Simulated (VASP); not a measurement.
# TaB3Mo2 (P-3m1) in VASP: single point with PBE

Aim: the single point of TaB3Mo2 with PBE.

Program: VASP 6.6.1. These are calculated values, not measurements. Logs are shortened: lines on timing, memory, paths and dates and some standing lists are left out, and cuts for length are marked.

## 1. The cell of the first run

Symmetry: P-3m1, No. 164, trigonal system. The conventional cell has a = 3.183 Å, b = 3.183 Å, c = 7.810 Å, α = 90.00°, β = 90.00°, γ = 120.00°. Ta (site symmetry -3m) has 6 B at 2.28 Å within 3.0 Å. B (site symmetry 3m) has 3 Mo at 2.24 Å and 3 Ta at 2.28 Å within 3.0 Å. B (site symmetry -3m) has 6 Mo at 2.24 Å within 3.0 Å. Mo (site symmetry 3m) has 6 B at 2.24 Å within 3.0 Å.

The cell was generated, and may not be a known phase.

## 2. Single point, PBE, collinear spin

The input, INCAR:

```
SYSTEM = TaB3Mo2
ALGO = Normal
EDIFF = 1E-6
ENCUT = 500
GGA = PE
GGA_COMPAT = .FALSE.
ISIF = 2
ISMEAR = 0
ISPIN = 2
LASPH = .TRUE.
LCHARG = .FALSE.
LMAXMIX = 4
LORBIT = 11
LREAL = .FALSE.
LWAVE = .FALSE.
MAGMOM = 0 0 0 0 1 1
NBANDS = 37
NELM = 200
PREC = Accurate
SIGMA = 0.1
```

The input, KPOINTS:

```
k-points
0
G
  6 6 2
  0 0 0
```

The input, POSCAR:

```
TaB3Mo2
1.0
    3.1827834995      0.0000000000      0.0000000000
   -1.5913917498      2.7563713653      0.0000000000
    0.0000000000      0.0000000000      7.8095085077
Ta B Mo
1 3 2
Direct
    0.0000000000      0.0000000000      0.0000000000
    0.6666666667      0.3333333333      0.1725694063
    0.3333333333      0.6666666667      0.8274305937
    0.0000000000      0.0000000000      0.5000000000
    0.6666666667      0.3333333333      0.6643814481
    0.3333333333      0.6666666667      0.3356185519
```

Potentials or basis: VASP PAW PBE potentials, release 64 (Ta_pv, B, Mo_sv).

On the command line:

```sh
$ cat potpaw_PBE.64/Ta_pv/POTCAR potpaw_PBE.64/B/POTCAR potpaw_PBE.64/Mo_sv/POTCAR > POTCAR
$ mpirun -np 1 vasp_std > vasp.out
```

OUTCAR:

```text
SYSTEM = TaB3Mo2
   EDIFF = 1E-6
   ENCUT = 500
   GGA = PE
   ISIF = 2
   ISMEAR = 0
   ISPIN = 2
   LASPH = .TRUE.
   LORBIT = 11
   LREAL = .FALSE.
   NELM = 200
   PREC = Accurate

 ion  position               nearest neighbor table
   1  0.000  0.000  0.000-   2 2.28   3 2.28   2 2.28   3 2.28   2 2.28   3 2.28   5 3.20   6 3.20
                             5 3.20   6 3.20   6 3.20   5 3.20
   2  0.667  0.333  0.173-   6 2.24   6 2.24   6 2.24   1 2.28   1 2.28   1 2.28
   3  0.333  0.667  0.827-   5 2.24   5 2.24   5 2.24   1 2.28   1 2.28   1 2.28
   4  0.000  0.000  0.500-   5 2.24   6 2.24   5 2.24   6 2.24   5 2.24   6 2.24
   5  0.667  0.333  0.664-   3 2.24   3 2.24   3 2.24   4 2.24   4 2.24   4 2.24   6 3.16   6 3.16
                             6 3.16   1 3.20   1 3.20   1 3.20
   6  0.333  0.667  0.336-   2 2.24   2 2.24   2 2.24   4 2.24   4 2.24   4 2.24   5 3.16   5 3.16
                             5 3.16   1 3.20   1 3.20   1 3.20

  LATTYP: Found a hexagonal cell.
 ALAT       =     3.1827834995
 C/A-ratio  =     2.4536725507

  Lattice vectors:

 A1 = (   3.1827834995,   0.0000000000,   0.0000000000)
 A2 = (  -1.5913917498,   2.7563713653,   0.0000000000)
 A3 = (   0.0000000000,   0.0000000000,   7.8095085077)

Analysis of symmetry for initial positions (statically):
=====================================================================
 Subroutine PRICEL returns:
 Original cell was already a primitive cell.

 Routine SETGRP: Setting up the symmetry group for a
 hexagonal supercell.

 Subroutine GETGRP returns: Found 12 space group operations
 (whereof 12 operations were pure point group operations)
 out of a pool of 24 trial point group operations.

The static configuration has the point symmetry D_3d.

Analysis of symmetry for dynamics (positions and initial velocities):
=====================================================================
 Subroutine PRICEL returns:
 Original cell was already a primitive cell.

 Routine SETGRP: Setting up the symmetry group for a
 hexagonal supercell.

 Subroutine GETGRP returns: Found 12 space group operations
 (whereof 12 operations were pure point group operations)
 out of a pool of 24 trial point group operations.

The dynamic configuration has the point symmetry D_3d.

Analysis of structural, dynamic, and magnetic symmetry:
=====================================================================
 Subroutine PRICEL returns:
 Original cell was already a primitive cell.

 Routine SETGRP: Setting up the symmetry group for a
 hexagonal supercell.

 Subroutine GETGRP returns: Found 12 space group operations
 (whereof 12 operations were pure point group operations)
 out of a pool of 24 trial point group operations.

The overall configuration has the point symmetry D_3d.

 Subroutine INISYM returns: Found 12 space group operations
 (whereof 12 operations are pure point group operations),
 and found     1 'primitive' translations

----------------------------------------------------------------------------------------

                                     Primitive cell

  volume of cell :      68.5123

  direct lattice vectors                    reciprocal lattice vectors
     3.182783500  0.000000000  0.000000000     0.314190393  0.181397908  0.000000000
    -1.591391750  2.756371365  0.000000000     0.000000000  0.362795816  0.000000000
     0.000000000  0.000000000  7.809508508     0.000000000  0.000000000  0.128049031

  length of vectors
     3.182783500  3.182783500  7.809508508     0.362795816  0.362795816  0.128049031

  position of ions in fractional coordinates (direct lattice)
     0.000000000  0.000000000  0.000000000
     0.666666667  0.333333333  0.172569406
     0.333333333  0.666666667  0.827430594
     0.000000000  0.000000000  0.500000000
     0.666666667  0.333333333  0.664381448
     0.333333333  0.666666667  0.335618552

  ion indices of the primitive-cell ions
   primitive index   ion index
                 1           1
                 2           2
                 3           3
[... 41 lines left out ...]
  0.333333 -0.000000  0.500000      6.000000
  0.500000 -0.000000  0.500000      3.000000
  0.166667  0.166667  0.500000      6.000000
  0.333333  0.166667  0.500000     12.000000
  0.333333  0.333333  0.500000      2.000000
   k-points           NKPTS =     14   k-points in BZ     NKDIM =     14   number of bands    NBANDS=     37
   number of dos      NEDOS =    301   number of ions     NIONS =      6
   total plane-waves  NPLWV =  34560
   dimension x,y,z NGX =    24 NGY =   24 NGZ =   60
   dimension x,y,z NGXF=    48 NGYF=   48 NGZF=  120
   ions per type =               1   3   2
   NGX,Y,Z   is equivalent  to a cutoff of  12.54, 12.54, 12.77 a.u.
   NGXF,Y,Z  is equivalent  to a cutoff of  25.07, 25.07, 25.55 a.u.
 SYSTEM =  TaB3Mo2
   PREC   = accura    normal or accurate (medium, high low for compatibility)
   ISTART =      0    job   : 0-new  1-cont  2-samecut
   ICHARG =      2    charge: 1-file 2-atom 10-const
   ISPIN  =      2    spin polarized calculation?
   LNONCOLLINEAR =      F non collinear calculations
   LSORBIT =      F    spin-orbit coupling
   LASPH  =      T    aspherical Exc in radial PAW
   ENCUT  =  500.0 eV  36.75 Ry    6.06 a.u.   5.80  5.80 14.24*2*pi/ulx,y,z
   NELM   =    200;   NELMIN=  2; NELMDL= -5     # of ELM steps
   EDIFF  = 0.1E-05   stopping-criterion for ELM
   LREAL  =      F    real-space projection
   EDIFFG = 0.1E-04   stopping-criterion for IOM
   NSW    =      0    number of steps for IOM
   IBRION =     -1    ionic relax: 0-MD 1-quasi-New 2-CG
   NFREE  =      0    steps in history (QN), initial steepest desc. (CG)
   ISIF   =      2    stress and relaxation
   ISYM   =      2    0-nonsym 1-usesym 2-fastsym
   POTIM  = 0.5000    time-step for ionic-motion
   TEBEG  =    0.0;   TEEND  =   0.0 temperature during run
   PSTRESS=    0.0 pullay stress
   NELECT =      48.0000    total number of electrons
   NUPDOWN=      -1.0000    fix difference up-down
   EMIN   =  10.00;   EMAX   =-10.00  energy-range for DOS
   EFERMI =   0.00;   METHOD = LEGACY
   ISMEAR =     0;   SIGMA  =   0.10  broadening in eV -4-tet -1-fermi 0-gaus
   EFERMI_NEDOS =   21; number of points for ismear=-14 and -15
   IALGO  =     38    algorithm
   IMIX   =      4    mixing-type and parameters
     AMIX     =   0.40;   BMIX     =  1.00
     AMIX_MAG =   1.60;   BMIX_MAG =  1.00
  volume/ion in A,a.u.               =      11.42        77.06
  Fermi-wavevector in a.u.,A,eV,Ry     =   1.454004  2.747670 28.764470  2.114129
  Thomas-Fermi vector in A             =   2.571205
   LORBIT       =     11    0 simple, 1 ext, 2 COOP (PROOUT), +10 PAW based schemes
   GGA     = PE    functional components
   LHFCALC =     F    Hartree Fock is set to
   AEXX    =    0.0000 exact exchange contribution
   IVDW    =     0    specifies the selected vdW correction
   LEPSILON=     F    determine dielectric tensor
   LRPA    =     F    only Hartree local field effects (RPA)
 spin polarized calculation
 Gauss-broadening in eV      SIGMA  =   0.10
  energy-cutoff  :      500.00
  volume of cell :       68.51
 maximum number of plane-waves:      1758
 NGX is ok and might be reduce to    24

 number of electron      47.9999997 magnetization      -0.0004750

 number of electron      47.9999997 magnetization       0.0003437

 Free energy of the ion-electron system (eV)
  ---------------------------------------------------
  ext. energy  EPLUGINS =         0.00000000
  ---------------------------------------------------
  free energy    TOTEN  =       -56.06015321 eV

  energy without entropy =      -56.04516298  energy(sigma->0) =      -56.05265810

 E-fermi :   9.7540     XC(G=0): -12.9180

 val. band max:        9.7229675360   @ k =   0.1667   0.1667   0.0000
 cond. band min:       9.8473687770   @ k =   0.3333   0.1667   0.5000
 fundamental gap:      0.1244012410
 Fermi energy:         9.7540005706

 spin component 1

 k-point     1 :       0.0000    0.0000    0.0000
  band No.  band energies     occupation
      1     -51.8300      1.00000
      2     -51.7990      1.00000
      3     -26.0873      1.00000
      4     -25.8623      1.00000
      5     -25.7708      1.00000
      6     -25.7708      1.00000
[... 535 lines left out ...]
     35      16.1690      0.00000
     36      16.4030      0.00000
 Fermi energy:         9.7540005706

 spin component 2

 k-point     1 :       0.0000    0.0000    0.0000
  band No.  band energies     occupation
      1     -51.8301      1.00000
      2     -51.7990      1.00000
      3     -26.0873      1.00000
      4     -25.8623      1.00000
      5     -25.7709      1.00000
      6     -25.7709      1.00000
[... 535 lines left out ...]
     35      16.1690      0.00000
     36      16.4031      0.00000
 [bands above 36 left out]

------------------------ aborting loop because EDIFF is reached ----------------------------------------

  FORCE on cell =-STRESS in cart. coord.  units (eV):
  Direction    XX          YY          ZZ          XY          YZ          ZX
  --------------------------------------------------------------------------------------
  -------------------------------------------------------------------------------------
  Total       -0.0632126     -0.0632126      0.7278567      0.0000000      0.0000000     -0.0000000
  in kB       -1.4782430     -1.4782430     17.0211124      0.0000000      0.0000000     -0.0000000
  external PRESSURE =       4.6882088 kB  Pullay stress =       0.0000000 kB

 VOLUME and BASIS-vectors are now :
 -----------------------------------------------------------------------------
  energy-cutoff  :      500.00
  volume of cell :       68.51
      direct lattice vectors                 reciprocal lattice vectors
     3.182783500  0.000000000  0.000000000     0.314190393  0.181397908  0.000000000
    -1.591391750  2.756371365  0.000000000     0.000000000  0.362795816  0.000000000
     0.000000000  0.000000000  7.809508508     0.000000000  0.000000000  0.128049031

 POSITION                                       TOTAL-FORCE (eV/Angst)
 -----------------------------------------------------------------------------------
      0.00000      0.00000      0.00000        -0.000000      0.000000     -0.000000
      1.59139      0.91879      1.34768        -0.000000      0.000000      0.006740
     -0.00000      1.83758      6.46183        -0.000000      0.000000     -0.006740
      0.00000      0.00000      3.90475        -0.000000      0.000000     -0.000000
      1.59139      0.91879      5.18849        -0.000000      0.000000     -0.059600
     -0.00000      1.83758      2.62102         0.000000     -0.000000      0.059600
 -----------------------------------------------------------------------------------
    total drift:                                0.000000     -0.000000     -0.000000

  FREE ENERGIE OF THE ION-ELECTRON SYSTEM (eV)
  ---------------------------------------------------
  free  energy   TOTEN  =       -56.0601532071 eV

  energy  without entropy=      -56.0451629850  energy(sigma->0) =      -56.05265810

 total charge

# of ion       s       p       d       tot
------------------------------------------
    1        0.307   6.238   2.454   8.999
    2        0.756   1.189   0.000   1.946
    3        0.756   1.189   0.000   1.946
    4        0.760   1.144   0.000   1.904
    5        2.296   6.228   3.996  12.519
    6        2.296   6.228   3.996  12.519
--------------------------------------------------
tot          7.171  22.217  10.446  39.833

 magnetization (x)

# of ion       s       p       d       tot
------------------------------------------
    1        0.000   0.000   0.000   0.000
    2       -0.000   0.000   0.000   0.000
    3       -0.000   0.000   0.000   0.000
    4        0.000   0.000   0.000   0.000
    5       -0.000   0.000  -0.000   0.000
    6       -0.000   0.000  -0.000   0.000
--------------------------------------------------
tot          0.000   0.000   0.000   0.000
```

Wall time 50 s (1 thread of Intel Xeon (Emerald Rapids), shared host); peak memory 0.23 GiB.

What came out:

- Free energy: -56.0602 eV
- Pressure: 0.5 GPa
- Largest force: 0.060 eV/Å
- Band gap on the k mesh: zero (filled and empty bands overlap)
- Net moment: 0.00 μB per cell
- Valence electrons inside the program's atomic spheres: Ta 9.00; B 1.95, 1.90 (each value once); Mo 12.52

Forces on the atoms (eV/Å):
```
Ta   0.000  0.000  0.000
B    0.000  0.000  0.007
B    0.000  0.000 -0.007
B    0.000  0.000  0.000
Mo   0.000  0.000 -0.060
Mo   0.000  0.000  0.060
```

Stress tensor (GPa, compression positive):
```
-0.15  0.00  0.00
 0.00 -0.15  0.00
 0.00  0.00  1.70
```

Caveat: the k points lie up to 0.40 Å⁻¹ apart, too coarse for converged energies and pressures of a metal; spin-orbit coupling is left out, which moves the levels of the heavy elements.

The gap in the log of VASP goes by the Fermi energy; the results here count the filled bands.